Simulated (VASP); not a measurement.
# ZrC (r.bs) (Fm-3m) in VASP: single point with r2SCAN

Aim: the single point of ZrC (r.bs) with r2SCAN.

All numbers are computed with VASP 6.6.1; they aren't measurements. Logs are shortened: lines on timing, memory, paths and dates and some standing lists are left out, and cuts for length are marked.

## 1. The cell of the first run

It takes space group Fm-3m (No. 225, cubic). Conventional cell: a = 4.670 Å, b = 4.670 Å, c = 4.670 Å, α = 90.00°, β = 90.00°, γ = 90.00°. Within 3.1 Å of Zr (site symmetry m-3m) lie 6 C at 2.33 Å. Within 3.1 Å of C (site symmetry m-3m) lie 6 Zr at 2.33 Å.

## 2. Single point, r2SCAN

POSCAR reads:

```
ZrC
1.0
    0.0000000000      2.3350000000      2.3350000000
    2.3350000000      0.0000000000      2.3350000000
    2.3350000000      2.3350000000      0.0000000000
Zr C
1 1
Direct
    0.0000000000      0.0000000000      0.0000000000
    0.5000000000      0.5000000000      0.5000000000
```

INCAR.step1 reads:

```
ALGO     = Normal         # electronic algorithm
EDIFF    = 1E-5           # SCF threshold, eV
ENCUT    = 660            # plane-wave cutoff, eV
GGA      = PE             # functional
GGA_COMPAT= F            
ISMEAR   = 0              # smearing method
LASPH    = T              # aspherical terms in the spheres
LCHARG   = F              # write CHGCAR
LREAL    = F              # projectors in reciprocal space
LWAVE    = T              # write WAVECAR
NBANDS   = 15             # bands
NELM     = 120            # most SCF steps
PREC     = Accurate       # precision mode
SIGMA    = 0.1            # smearing width, eV
```

INCAR.step2 reads:

```
ALGO     = Normal         # electronic algorithm
EDIFF    = 1E-6           # SCF threshold, eV
ENCUT    = 660            # plane-wave cutoff, eV
GGA_COMPAT= F            
ISIF     = 2              # what is computed and relaxed
ISMEAR   = 0              # smearing method
ISTART   = 1            
LASPH    = T              # aspherical terms in the spheres
LCHARG   = F              # write CHGCAR
LMIXTAU  = T            
LREAL    = F              # projectors in reciprocal space
LWAVE    = F              # write WAVECAR
METAGGA  = R2SCAN         # meta-GGA
NBANDS   = 15             # bands
NELM     = 120            # most SCF steps
PREC     = Accurate       # precision mode
SIGMA    = 0.1            # smearing width, eV
```

KPOINTS reads:

```
k-points
0
Gamma
  6 6 6
```

Potentials or basis: VASP PAW PBE potentials, release 64 (Zr_sv, C).

On the command line:

```
$ cat potpaw_PBE.64/Zr_sv/POTCAR potpaw_PBE.64/C/POTCAR > POTCAR
$ cp INCAR.step1 INCAR
$ mpirun -np 1 vasp_std > vasp.out
$ cp INCAR.step2 INCAR
$ mpirun -np 1 vasp_std > vasp.out
```

OUTCAR:

```text
EDIFF = 1E-6
   ENCUT = 660
   ISIF = 2
   ISMEAR = 0
   ISTART = 1
   LASPH = T
   LREAL = F
   METAGGA = R2SCAN
   NELM = 120
   PREC = Accurate

 ion  position               nearest neighbor table
   1  0.000  0.000  0.000-   2 2.33   2 2.33   2 2.33   2 2.33   2 2.33   2 2.33
   2  0.500  0.500  0.500-   1 2.33   1 2.33   1 2.33   1 2.33   1 2.33   1 2.33

  LATTYP: Found a face centered cubic cell.
 ALAT       =     4.6700000000

  Lattice vectors:

 A1 = (   0.0000000000,   2.3350000000,   2.3350000000)
 A2 = (   2.3350000000,   0.0000000000,   2.3350000000)
 A3 = (   2.3350000000,   2.3350000000,   0.0000000000)

Analysis of symmetry for initial positions (statically):
=====================================================================
 Subroutine PRICEL returns:
 Original cell was already a primitive cell.

 Routine SETGRP: Setting up the symmetry group for a
 face centered cubic supercell.

 Subroutine GETGRP returns: Found 48 space group operations
 (whereof 48 operations were pure point group operations)
 out of a pool of 48 trial point group operations.

The static configuration has the point symmetry O_h .

Analysis of symmetry for dynamics (positions and initial velocities):
=====================================================================
 Subroutine PRICEL returns:
 Original cell was already a primitive cell.

 Routine SETGRP: Setting up the symmetry group for a
 face centered cubic supercell.

 Subroutine GETGRP returns: Found 48 space group operations
 (whereof 48 operations were pure point group operations)
 out of a pool of 48 trial point group operations.

The dynamic configuration has the point symmetry O_h .

 Subroutine INISYM returns: Found 48 space group operations
 (whereof 48 operations are pure point group operations),
 and found     1 'primitive' translations

----------------------------------------------------------------------------------------

                                     Primitive cell

  volume of cell :      25.4619

  direct lattice vectors                    reciprocal lattice vectors
     0.000000000  2.335000000  2.335000000    -0.214132762  0.214132762  0.214132762
     2.335000000  0.000000000  2.335000000     0.214132762 -0.214132762  0.214132762
     2.335000000  2.335000000  0.000000000     0.214132762  0.214132762 -0.214132762

  length of vectors
     3.302188668  3.302188668  3.302188668     0.370888824  0.370888824  0.370888824

  position of ions in fractional coordinates (direct lattice)
     0.000000000  0.000000000  0.000000000
     0.500000000  0.500000000  0.500000000

  ion indices of the primitive-cell ions
   primitive index   ion index
                 1           1
                 2           2

----------------------------------------------------------------------------------------

 KPOINTS: k-points

Automatic generation of k-mesh.
 Grid dimensions read from file:
 generate k-points for:    6    6    6

 Generating k-lattice:

  Cartesian coordinates                     Fractional coordinates (reciprocal lattice)
    -0.035688794  0.035688794  0.035688794     0.166666667  0.000000000  0.000000000
     0.035688794 -0.035688794  0.035688794     0.000000000  0.166666667  0.000000000
     0.035688794  0.035688794 -0.035688794     0.000000000  0.000000000  0.166666667

  Length of vectors
     0.061814804  0.061814804  0.061814804

  Shift w.r.t. Gamma in fractional coordinates (k-lattice)
     0.000000000  0.000000000  0.000000000

 Subroutine IBZKPT returns following result:
 ===========================================

 Found     16 irreducible k-points:

 Following reciprocal coordinates:
            Coordinates               Weight
  0.000000  0.000000  0.000000      1.000000
  0.166667  0.000000  0.000000      8.000000
  0.333333  0.000000  0.000000      8.000000
  0.500000  0.000000  0.000000      4.000000
  0.166667  0.166667  0.000000      6.000000
  0.333333  0.166667  0.000000     24.000000
[... 8 lines left out ...]
 -0.333333  0.333333  0.166667     24.000000
 -0.333333  0.500000  0.166667     12.000000
   k-points           NKPTS =     16   k-points in BZ     NKDIM =     16   number of bands    NBANDS=     15
   number of dos      NEDOS =    301   number of ions     NIONS =      2
   total plane-waves  NPLWV =  21952
   dimension x,y,z NGX =    28 NGY =   28 NGZ =   28
   dimension x,y,z NGXF=    56 NGYF=   56 NGZF=   56
   ions per type =               1   1
   NGX,Y,Z   is equivalent  to a cutoff of  14.10, 14.10, 14.10 a.u.
   NGXF,Y,Z  is equivalent  to a cutoff of  28.19, 28.19, 28.19 a.u.
 SYSTEM =  unknown system
   PREC   = accura    normal or accurate (medium, high low for compatibility)
   ISTART =      1    job   : 0-new  1-cont  2-samecut
   ICHARG =      0    charge: 1-file 2-atom 10-const
   ISPIN  =      1    spin polarized calculation?
   LNONCOLLINEAR =      F non collinear calculations
   LSORBIT =      F    spin-orbit coupling
   LASPH  =      T    aspherical Exc in radial PAW
   ENCUT  =  660.0 eV  48.51 Ry    6.96 a.u.   6.92  6.92  6.92*2*pi/ulx,y,z
   NELM   =    120;   NELMIN=  2; NELMDL=  0     # of ELM steps
   EDIFF  = 0.1E-05   stopping-criterion for ELM
   LREAL  =      F    real-space projection
   EDIFFG = 0.1E-04   stopping-criterion for IOM
   NSW    =      0    number of steps for IOM
   IBRION =     -1    ionic relax: 0-MD 1-quasi-New 2-CG
   NFREE  =      0    steps in history (QN), initial steepest desc. (CG)
   ISIF   =      2    stress and relaxation
   ISYM   =      2    0-nonsym 1-usesym 2-fastsym
   POTIM  = 0.5000    time-step for ionic-motion
   TEBEG  =    0.0;   TEEND  =   0.0 temperature during run
   PSTRESS=    0.0 pullay stress
   NELECT =      16.0000    total number of electrons
   NUPDOWN=      -1.0000    fix difference up-down
   EMIN   =  10.00;   EMAX   =-10.00  energy-range for DOS
   EFERMI =   0.00;   METHOD = LEGACY
   ISMEAR =     0;   SIGMA  =   0.10  broadening in eV -4-tet -1-fermi 0-gaus
   EFERMI_NEDOS =   21; number of points for ismear=-14 and -15
   IALGO  =     38    algorithm
   IMIX   =      4    mixing-type and parameters
     AMIX     =   0.40;   BMIX     =  1.00
     AMIX_MAG =   1.60;   BMIX_MAG =  1.00
  volume/ion in A,a.u.               =      12.73        85.91
  Fermi-wavevector in a.u.,A,eV,Ry     =   1.402226  2.649822 26.752280  1.966237
  Thomas-Fermi vector in A             =   2.525009
   LORBIT       =      0    0 simple, 1 ext, 2 COOP (PROOUT), +10 PAW based schemes
   METAGGA = R2SCAN    functional components
   LHFCALC =     F    Hartree Fock is set to
   AEXX    =    0.0000 exact exchange contribution
   IVDW    =     0    specifies the selected vdW correction
   LEPSILON=     F    determine dielectric tensor
   LRPA    =     F    only Hartree local field effects (RPA)
 non-spin polarized calculation
 Gauss-broadening in eV      SIGMA  =   0.10
  energy-cutoff  :      660.00
  volume of cell :       25.46
 maximum number of plane-waves:      1002
   NGX = 13   NGY = 13   NGZ = 13

 number of electron      16.0000000 magnetization

 Free energy of the ion-electron system (eV)
  ---------------------------------------------------
  ext. energy  EPLUGINS =         0.00000000
  ---------------------------------------------------
  free energy    TOTEN  =       -34.70363628 eV

  energy without entropy =      -34.70298341  energy(sigma->0) =      -34.70330984

 E-fermi :   9.7781     XC(G=0): -13.0465

 val. band max:        9.6235593795   @ k =   0.1667   0.1667   0.0000
 cond. band min:       9.9068696866   @ k =   0.5000   0.5000   0.0000
 fundamental gap:      0.2833103071
 Fermi energy:         9.7781345129

 k-point     1 :       0.0000    0.0000    0.0000
  band No.  band energies     occupation
      1     -39.8753      2.00000
      2     -16.8634      2.00000
      3     -16.8634      2.00000
      4     -16.8634      2.00000
      5      -2.2276      2.00000
      6      10.8084      0.00000
      7      10.8084      0.00000
      8      10.8084      0.00000
      9      11.1949      0.00000
     10      11.1949      0.00000
     11      11.1949      0.00000
     12      12.8974      0.00000
     13      12.8974      0.00000
     14      18.0622      0.00000
     15      21.0502      0.00000

 k-point     2 :       0.1667    0.0000    0.0000
  band No.  band energies     occupation
      1     -39.8464      2.00000
      2     -17.1169      2.00000
      3     -16.8841      2.00000
      4     -16.8841      2.00000
      5      -1.5887      2.00000
      6       8.3879      2.00000
      7       8.8892      2.00000
      8       8.8892      2.00000
      9      11.9901      0.00000
     10      11.9901      0.00000
     11      12.4182      0.00000
     12      15.3900      0.00000
     13      15.3900      0.00000
     14      19.2261      0.00000
     15      22.6385      0.00000

 k-point     3 :       0.3333    0.0000    0.0000
  band No.  band energies     occupation
      1     -39.7879      2.00000
      2     -17.5916      2.00000
      3     -16.9249      2.00000
      4     -16.9249      2.00000
      5      -0.0961      2.00000
      6       5.7359      2.00000
      7       7.2644      2.00000
      8       7.2644      2.00000
      9      13.6278      0.00000
     10      13.6278      0.00000
     11      13.7277      0.00000
     12      18.8402      0.00000
     13      18.8402      0.00000
     14      19.4327      0.00000
     15      24.8277      0.00000

 k-point     4 :       0.5000    0.0000    0.0000
  band No.  band energies     occupation
      1     -39.7584      2.00000
      2     -17.8152      2.00000
      3     -16.9450      2.00000
      4     -16.9450      2.00000
      5       0.9794      2.00000
      6       4.3267      2.00000
      7       6.6999      2.00000
      8       6.6999      2.00000
      9      14.7929      0.00000
     10      14.7929      0.00000
     11      15.7189      0.00000
     12      16.9431      0.00000
     13      20.7853      0.00000
     14      20.7853      0.00000
     15      23.6771      0.00000
[... 163 lines left out ...]
 k-point    14 :       0.5000    0.3333    0.1667
  band No.  band energies     occupation
      1     -39.7492      2.00000
      2     -17.5437      2.00000
      3     -17.2114      2.00000
      4     -17.0359      2.00000
      5      -0.2306      2.00000
      6       6.0151      2.00000
      7       7.6369      2.00000
      8       7.6733      2.00000
      9      11.9594      0.00000
     10      15.1274      0.00000
     11      15.5525      0.00000
     12      16.2894      0.00000
     13      19.1966      0.00000
     14      22.0037      0.00000
     15      24.5099      0.00000

 k-point    15 :      -0.3333    0.3333    0.1667
  band No.  band energies     occupation
      1     -39.7296      2.00000
      2     -17.5693      2.00000
      3     -17.3072      2.00000
      4     -17.0910      2.00000
      5      -0.0760      2.00000
      6       6.0590      2.00000
      7       7.3453      2.00000
      8       7.5159      2.00000
      9      13.4507      0.00000
     10      13.6566      0.00000
     11      15.8103      0.00000
     12      18.0500      0.00000
     13      18.4635      0.00000
     14      22.2718      0.00000
     15      24.7117      0.00000

 k-point    16 :      -0.3333    0.5000    0.1667
  band No.  band energies     occupation
      1     -39.7200      2.00000
      2     -17.5443      2.00000
      3     -17.2995      2.00000
      4     -17.1961      2.00000
      5      -0.5773      2.00000
      6       7.5080      2.00000
      7       7.5519      2.00000
      8       7.6320      2.00000
      9      11.9123      0.00000
     10      14.8889      0.00000
     11      16.0090      0.00000
     12      16.5954      0.00000
     13      18.0647      0.00000
     14      23.3807      0.00000
     15      23.5326      0.00000

------------------------ aborting loop because EDIFF is reached ----------------------------------------

  FORCE on cell =-STRESS in cart. coord.  units (eV):
  Direction    XX          YY          ZZ          XY          YZ          ZX
  --------------------------------------------------------------------------------------
  -------------------------------------------------------------------------------------
  Total        1.0428839      1.0428839      1.0428839      0.0000000      0.0000000      0.0000000
  in kB       65.6229750     65.6229750     65.6229750      0.0000000      0.0000000      0.0000000
  external PRESSURE =      65.6229750 kB  Pullay stress =       0.0000000 kB

 VOLUME and BASIS-vectors are now :
 -----------------------------------------------------------------------------
  energy-cutoff  :      660.00
  volume of cell :       25.46
      direct lattice vectors                 reciprocal lattice vectors
     0.000000000  2.335000000  2.335000000    -0.214132762  0.214132762  0.214132762
     2.335000000  0.000000000  2.335000000     0.214132762 -0.214132762  0.214132762
     2.335000000  2.335000000  0.000000000     0.214132762  0.214132762 -0.214132762

 POSITION                                       TOTAL-FORCE (eV/Angst)
 -----------------------------------------------------------------------------------
      0.00000      0.00000      0.00000        -0.000000      0.000000     -0.000000
      2.33500      2.33500      2.33500         0.000000     -0.000000      0.000000
 -----------------------------------------------------------------------------------
    total drift:                                0.000000      0.000000      0.000000

  FREE ENERGIE OF THE ION-ELECTRON SYSTEM (eV)
  ---------------------------------------------------
  free  energy   TOTEN  =       -34.7036362765 eV

  energy  without entropy=      -34.7029834108  energy(sigma->0) =      -34.70330984
```

It took 30 s on 1 thread of AMD EPYC 9R45 (Zen 5), shared host; peak memory 0.13 GiB.

Results:

| Property | Result |
| --- | --- |
| Free energy | -34.7036 eV |
| Pressure | 6.6 GPa |
| Band gap on the k mesh | zero (band 8 reaches 10.81 eV, above the bottom of band 9 at 9.58 eV) |

Caveat: the k points lie up to 0.39 Å⁻¹ apart; the PAW data sets were made with another functional, which shifts forces and pressure a little.
